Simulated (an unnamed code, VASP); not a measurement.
One calculation of MoS2, two programs

```
CELL_PARAMETERS angstrom
1.58150 0.91308 5.93963
-1.58150 0.91308 5.93963
0.00000 -1.82616 5.93963
ATOMIC_POSITIONS crystal
Mo 0.00000 0.00000 0.00000
S 0.74840 0.74840 0.74840
S 0.58490 0.58490 0.58490
```

Change from the starting cell: zz strain of -3 %.

Alike in both runs: task single point; functional PBEsol; k mesh 13 × 13 × 13; occupations fermi-dirac, width 0.05 eV; no spin polarisation.

|  | VASP | unnamed code |
| --- | --- | --- |
| version | VASP 6.6.1 | unnamed code |
| potentials or method | VASP PAW PBE potentials, release 64 (Mo_sv, S), cutoff 520 eV | all-electron LAPW, scalar-relativistic |

```tsv
	VASP	unnamed code	unnamed code less VASP
pressure (GPa)	10.0	10.1	+0.06
traceless stress, the component that is largest in VASP (GPa)	9.03	9.04	+0.007
rms of the force components (eV/Å)	0.956	0.959	+0.0026
```

VASP's potentials were made for PBE, not for PBEsol. Atom by atom the forces differ by 0.003 eV/Å (rms over components). The unnamed code ran all-electron here, and VASP with PAW potentials.

Time and hardware:

|  | VASP | unnamed code |
| --- | --- | --- |
| wall time | not given | 292 s |
| run on | 1 core | 1 thread |
| processor | AMD EPYC 9R45 (Zen 5) | Arm Neoverse V1 |
| launch command | `mpirun -np 1 vasp_std > vasp.out` | `dft run input.yaml --threads 1 --pin off --max-ram 6144MiB --backend cpu --events-out ev --progress --plain --runs-dir out` |

Each run was timed once on a host shared with other jobs, which can slow it. A time includes anything else that the run computed. The unnamed code was a development build. These times show the scale of the cost.
